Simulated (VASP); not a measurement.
SnO, 8 atoms in the cell. The cell holds a slab with vacuum, 8 atoms: a = 3.936 Å, b = 3.377 Å, c = 22.828 Å, α = 90.00°, β = 90.00°, γ = 90.00°.  This cell differs from its parent crystal: layers slid over each other, then relaxed in part.

* Program: VASP 6.6.1
* Task: single point
* Functional: PBE
* Dispersion: D3(BJ)
* Potentials or basis: VASP PAW PBE potentials, release 64 (Sn_d, O)
* Cutoff: 520 eV
* k mesh: 7 × 8 × 1
* Occupations: gaussian, width 0.05 eV
* Spin: no spin polarisation
* Dipole correction: yes
* Further INCAR settings: ALGO = Normal; EDIFF = 1e-06; NBANDS = 50; NELMDL = -8

Potentials or basis: VASP PAW PBE potentials, release 64 (Sn_d, O).

Launch:

```console
$ cat potpaw_PBE.64/Sn_d/POTCAR potpaw_PBE.64/O/POTCAR > POTCAR
$ mpirun -np 1 vasp_std > vasp.out
```

Hardware: 1 thread of Oxide Virtual Turin-like Processor, on a shared host.

How long does it take, and how much memory?

It took 14 min on 1 thread of Oxide Virtual Turin-like Processor (shared host), peak memory 0.5 GiB. Counts: scf iterations 26, k points 20.
